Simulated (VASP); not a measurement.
# FeS2 (Pa-3) in VASP: single point with PBEsol

Aim: the single point of FeS2 with PBEsol.

All numbers are computed with VASP 6.6.1; they aren't measurements. Logs are shortened: lines on timing, memory, paths and dates and some standing lists are left out, and cuts for length are marked.

## (1) The cell of the first run

The structure is cubic, space group Pa-3 (No. 205). Conventional cell: a = 5.324 Å, b = 5.324 Å, c = 5.324 Å, α = 90.00°, β = 90.00°, γ = 90.00°. Fe (site symmetry -3) has 6 S at 2.22 Å within 2.9 Å. Within 3.1 Å of S (site symmetry 3) lie 7 S at 2.18 to 3.01 Å and 3 Fe at 2.22 Å.

## (2) Single point, PBEsol

Contents of INCAR:

```
PREC     = Accurate       # precision mode
ENCUT    = 690            # plane-wave cutoff, eV
EDIFF    = 1E-6           # SCF threshold, eV
ISMEAR   = -1             # smearing method
SIGMA    = 0.02           # smearing width, eV
LREAL    = F              # projectors in reciprocal space
LASPH    = T              # aspherical terms in the spheres
NELM     = 120            # most SCF steps
ALGO     = Normal         # electronic algorithm
ISIF     = 2              # what is computed and relaxed
LWAVE    = F              # write WAVECAR
LCHARG   = F              # write CHGCAR
GGA      = PS             # functional
NBANDS   = 68             # bands
GGA_COMPAT= F
```

Contents of KPOINTS:

```
Automatic mesh
0
Gamma
  4 4 4
```

Contents of POSCAR:

```
FeS2
1.0
    5.3238477267      0.0000000000      0.0000000000
    0.0000000000      5.3238477267      0.0000000000
    0.0000000000      0.0000000000      5.3238477267
Fe S
4 8
Direct
    0.0000000000      0.5000000000      0.5000000000
    0.5000000000      0.5000000000      0.0000000000
    0.5000000000      0.0000000000      0.5000000000
    0.0000000000      0.0000000000      0.0000000000
    0.3816789349      0.1183210651      0.8816789349
    0.1183210651      0.8816789349      0.3816789349
    0.8816789349      0.3816789349      0.1183210651
    0.6183210651      0.6183210651      0.6183210651
    0.3816789349      0.3816789349      0.3816789349
    0.1183210651      0.6183210651      0.8816789349
    0.8816789349      0.1183210651      0.6183210651
    0.6183210651      0.8816789349      0.1183210651
```

Potentials or basis: VASP PAW PBE potentials, release 64 (Fe_sv, S).

Command:

```bash
$ cat potpaw_PBE.64/Fe_sv/POTCAR potpaw_PBE.64/S/POTCAR > POTCAR
$ mpirun -np 1 vasp_std > vasp.out
```

OUTCAR:

```text
PREC = Accurate
   ENCUT = 690
   EDIFF = 1E-6
   ISMEAR = -1
   LREAL = F
   LASPH = T
   NELM = 120
   ISIF = 2
   GGA = PS

 ion  position               nearest neighbor table
   1  0.000  0.500  0.500-   6 2.22   7 2.22   8 2.22   9 2.22  10 2.22  11 2.22
   2  0.500  0.500  0.000-   5 2.22   7 2.22   8 2.22   9 2.22  10 2.22  12 2.22
   3  0.500  0.000  0.500-   5 2.22   6 2.22   8 2.22   9 2.22  11 2.22  12 2.22
   4  0.000  0.000  0.000-   5 2.22   6 2.22   7 2.22  10 2.22  11 2.22  12 2.22
   5  0.382  0.118  0.882-  12 2.18   3 2.22   4 2.22   2 2.22
   6  0.118  0.882  0.382-  11 2.18   3 2.22   4 2.22   1 2.22
   7  0.882  0.382  0.118-  10 2.18   2 2.22   4 2.22   1 2.22
   8  0.618  0.618  0.618-   9 2.18   2 2.22   3 2.22   1 2.22
   9  0.382  0.382  0.382-   8 2.18   2 2.22   3 2.22   1 2.22
  10  0.118  0.618  0.882-   7 2.18   2 2.22   4 2.22   1 2.22
  11  0.882  0.118  0.618-   6 2.18   3 2.22   4 2.22   1 2.22
  12  0.618  0.882  0.118-   5 2.18   3 2.22   4 2.22   2 2.22

  LATTYP: Found a simple cubic cell.
 ALAT       =     5.3238477267

  Lattice vectors:

 A1 = (   5.3238477267,   0.0000000000,   0.0000000000)
 A2 = (   0.0000000000,   5.3238477267,   0.0000000000)
 A3 = (   0.0000000000,   0.0000000000,   5.3238477267)

Analysis of symmetry for initial positions (statically):
=====================================================================
 Subroutine PRICEL returns:
 Original cell was already a primitive cell.

 Routine SETGRP: Setting up the symmetry group for a
 simple cubic supercell.

 Subroutine GETGRP returns: Found 24 space group operations
 (whereof  6 operations were pure point group operations)
 out of a pool of 48 trial point group operations.

The static configuration has the point symmetry S_6 .
 The point group associated with its full space group is T_h .

Analysis of symmetry for dynamics (positions and initial velocities):
=====================================================================
 Subroutine PRICEL returns:
 Original cell was already a primitive cell.

 Routine SETGRP: Setting up the symmetry group for a
 simple cubic supercell.

 Subroutine GETGRP returns: Found 24 space group operations
 (whereof  6 operations were pure point group operations)
 out of a pool of 48 trial point group operations.

The dynamic configuration has the point symmetry S_6 .
 The point group associated with its full space group is T_h .

 Subroutine INISYM returns: Found 24 space group operations
 (whereof  6 operations are pure point group operations),
 and found     1 'primitive' translations
[... 113 lines left out ...]
   NUPDOWN=      -1.0000    fix difference up-down
   EMIN   =  10.00;   EMAX   =-10.00  energy-range for DOS
   EFERMI =   0.00;   METHOD = LEGACY
   ISMEAR =    -1;   SIGMA  =   0.02  broadening in eV -4-tet -1-fermi 0-gaus
   EFERMI_NEDOS =   21; number of points for ismear=-14 and -15
   IALGO  =     38    algorithm
   IMIX   =      4    mixing-type and parameters
     AMIX     =   0.40;   BMIX     =  1.00
     AMIX_MAG =   1.60;   BMIX_MAG =  1.00
  volume/ion in A,a.u.               =      12.57        84.86
  Fermi-wavevector in a.u.,A,eV,Ry     =   1.482251  2.801049 29.892943  2.197069
  Thomas-Fermi vector in A             =   2.596061
   LORBIT       =      0    0 simple, 1 ext, 2 COOP (PROOUT), +10 PAW based schemes
   GGA     = PS    functional components
   LHFCALC =     F    Hartree Fock is set to
   AEXX    =    0.0000 exact exchange contribution
   IVDW    =     0    specifies the selected vdW correction
   LEPSILON=     F    determine dielectric tensor
   LRPA    =     F    only Hartree local field effects (RPA)
 non-spin polarized calculation
  energy-cutoff  :      690.00
  volume of cell :      150.90
 maximum number of plane-waves:      6238
 NGX is ok and might be reduce to    48

 number of electron     112.0000091 magnetization

 Free energy of the ion-electron system (eV)
  ---------------------------------------------------
  ext. energy  EPLUGINS =         0.00000000
  ---------------------------------------------------
  free energy    TOTEN  =       -79.73016080 eV

  energy without entropy =      -79.73008736  energy(sigma->0) =      -79.73012408

 E-fermi :  10.4242     XC(G=0): -12.5033

 val. band max:       10.2683848553   @ k =   0.5000   0.0000   0.0000
 cond. band min:      10.5214467643   @ k =   0.0000   0.0000   0.0000
 fundamental gap:      0.2530619091
 Fermi energy:        10.4242280401

 k-point     1 :       0.0000    0.0000    0.0000
  band No.  band energies     occupation
      1     -75.6906      2.00000
      2     -75.6903      2.00000
      3     -75.6903      2.00000
      4     -75.6903      2.00000
      5     -42.0269      2.00000
      6     -42.0269      2.00000
[... 770 lines left out ...]
     67      13.5568      0.00000
     68      13.5568      0.00000

------------------------ aborting loop because EDIFF is reached ----------------------------------------

  FORCE on cell =-STRESS in cart. coord.  units (eV):
  Direction    XX          YY          ZZ          XY          YZ          ZX
  --------------------------------------------------------------------------------------
  -------------------------------------------------------------------------------------
  Total       -0.5098914     -0.5098914     -0.5098914     -0.0000000      0.0000000     -0.0000000
  in kB       -5.4139143     -5.4139143     -5.4139143     -0.0000000      0.0000000     -0.0000000
  external PRESSURE =      -5.4139143 kB  Pullay stress =       0.0000000 kB

 VOLUME and BASIS-vectors are now :
 -----------------------------------------------------------------------------
  energy-cutoff  :      690.00
  volume of cell :      150.90
      direct lattice vectors                 reciprocal lattice vectors
     5.323847727  0.000000000  0.000000000     0.187834073  0.000000000  0.000000000
     0.000000000  5.323847727  0.000000000     0.000000000  0.187834073  0.000000000
     0.000000000  0.000000000  5.323847727     0.000000000  0.000000000  0.187834073

 POSITION                                       TOTAL-FORCE (eV/Angst)
 -----------------------------------------------------------------------------------
      0.00000      2.66192      2.66192         0.000000     -0.000000     -0.000000
      2.66192      2.66192      0.00000         0.000000     -0.000000     -0.000000
      2.66192      0.00000      2.66192         0.000000     -0.000000     -0.000000
      0.00000      0.00000      0.00000         0.000000     -0.000000     -0.000000
      2.03200      0.62992      4.69392         0.012879     -0.012879      0.012879
      0.62992      4.69392      2.03200        -0.012879      0.012879      0.012879
      4.69392      2.03200      0.62992         0.012879      0.012879     -0.012879
      3.29185      3.29185      3.29185        -0.012879     -0.012879     -0.012879
      2.03200      2.03200      2.03200         0.012879      0.012879      0.012879
      0.62992      3.29185      4.69392        -0.012879     -0.012879      0.012879
      4.69392      0.62992      3.29185         0.012879     -0.012879     -0.012879
      3.29185      4.69392      0.62992        -0.012879      0.012879     -0.012879
 -----------------------------------------------------------------------------------
    total drift:                                0.000000      0.000000     -0.000000

  FREE ENERGIE OF THE ION-ELECTRON SYSTEM (eV)
  ---------------------------------------------------
  free  energy   TOTEN  =       -79.7301607992 eV

  energy  without entropy=      -79.7300873646  energy(sigma->0) =      -79.73012408
```

stdout:

```text
POSCAR found type information on POSCAR FeS
 POSCAR found :  2 types and      12 ions
 scaLAPACK will be used
 -----------------------------------------------------------------------------
|                                                                             |
|                                                                             |
|     You enforced a specific xc type in the INCAR file but a different       |
|     I HOPE YOU KNOW WHAT YOU ARE DOING!                                     |
|                                                                             |
 -----------------------------------------------------------------------------

 LDA part: xc-table for (Slater+PW92), standard interpolation
 POSCAR, INCAR and KPOINTS ok, starting setup
 FFT: planning ... GRIDC
 FFT: planning ... GRID_SOFT
 FFT: planning ... GRID
 WAVECAR not read
 entering main loop
```

Run time: 4.2 min. Hardware: 1 thread of Intel Xeon Platinum 8259CL at 2.50GHz (Skylake/Cascade Lake), shared host; peak memory 0.39 GiB.

Results:

```
Free energy            : -79.7302 eV
Pressure               : -0.5 GPa
Largest force          : 0.022 eV/Å
Band gap on the k mesh : 0.25 eV (least direct gap 0.31 eV)
```

Forces on the atoms (eV/Å):
```
Fe   0.000  0.000  0.000
Fe   0.000  0.000  0.000
Fe   0.000  0.000  0.000
Fe   0.000  0.000  0.000
S    0.013 -0.013  0.013
S   -0.013  0.013  0.013
S    0.013  0.013 -0.013
S   -0.013 -0.013 -0.013
S    0.013  0.013  0.013
S   -0.013 -0.013  0.013
S    0.013 -0.013 -0.013
S   -0.013  0.013 -0.013
```

Levels at points of the mesh, in eV from the valence-band top:
| k point | band 53 | band 54 | band 55 | band 56 | band 57 | band 58 | band 59 | band 60 |
| --- | --- | --- | --- | --- | --- | --- | --- | --- |
| (0.00, 0.00, 0.00) | -0.30 | -0.30 | -0.30 | -0.05 | 0.25 | 1.66 | 1.66 | 1.66 |
| (0.50, 0.00, 0.00) | -0.15 | -0.15 | 0.00 | 0.00 | 1.67 | 1.67 | 1.72 | 1.72 |
| (0.50, 0.50, 0.00) | -0.15 | -0.15 | -0.15 | -0.15 | 1.90 | 1.90 | 1.90 | 1.90 |
| (0.50, 0.50, 0.50) | -0.40 | -0.40 | -0.40 | -0.40 | 1.61 | 1.61 | 1.61 | 1.61 |

Caveat: the PAW data sets were made with another functional, which shifts forces and pressure a little.
